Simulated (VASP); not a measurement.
CdS: single point with PBE

CdS:

```
CELL_PARAMETERS angstrom
6.21795 3.58994 0.00000
-6.21795 3.58994 0.00000
0.00000 0.00000 6.75228
ATOMIC_POSITIONS crystal
Cd 0.33333 0.33333 0.99941
Cd 0.33333 0.00000 0.49941
Cd 0.66667 0.00000 0.99941
Cd 0.66667 0.66667 0.49941
Cd 0.00000 0.66667 0.99941
Cd 0.00000 0.33333 0.49941
S 0.33333 0.33333 0.37559
S 0.33333 0.00000 0.87559
S 0.66667 0.00000 0.37559
S 0.66667 0.66667 0.87559
S 0.00000 0.66667 0.37559
S 0.00000 0.33333 0.87559
```

```
Program                : VASP 6.6.1
Task                   : single point
Functional             : PBE
Potentials or basis    : VASP PAW PBE potentials, release 64 (Cd, S)
Cutoff                 : 520 eV
k mesh                 : 4 × 4 × 4
Occupations            : gaussian, width 0.01 eV
Spin                   : no spin polarisation
Dipole correction      : no
Further INCAR settings : ALGO = Normal; EDIFF = 1e-06; NBANDS = 66
```

```json
{
 "Pressure": "2.4 GPa",
 "Band gap on the k mesh": "1.20 eV"
}
```

Forces in eV/Å, atoms in the order of the input:
```
Cd   0.000  0.000 -0.002
Cd   0.000  0.000 -0.002
Cd   0.000  0.000 -0.002
Cd   0.000  0.000 -0.002
Cd   0.000  0.000 -0.002
Cd   0.000  0.000 -0.002
S    0.000  0.000  0.002
S    0.000  0.000  0.002
S    0.000  0.000  0.002
S    0.000  0.000  0.002
S    0.000  0.000  0.002
S    0.000  0.000  0.002
```

Levels at points of the mesh, in eV from the valence-band top:
```csv
k point,band 50,band 51,band 52,band 53,band 54,band 55,band 56,band 57,band 58,band 59
"(0.00, 0.00, 0.00)",-0.74,-0.74,-0.05,0.00,0.00,1.20,2.79,4.67,4.67,5.08
"(0.50, 0.00, 0.00)",-0.74,-0.66,-0.66,-0.61,-0.61,3.39,3.39,3.70,3.89,4.53
"(0.00, 0.00, 0.50)",-1.11,-0.38,-0.38,-0.38,-0.38,2.84,2.84,4.38,4.38,4.38
"(0.50, 0.00, 0.50)",-1.31,-1.17,-1.17,-1.17,-1.17,3.48,3.48,4.14,4.14,4.14
```

Run time: 3.6 min on 1 thread of Intel(R) Xeon(R) 6975P-C (Granite Rapids) (shared host), peak memory 0.44 GiB.
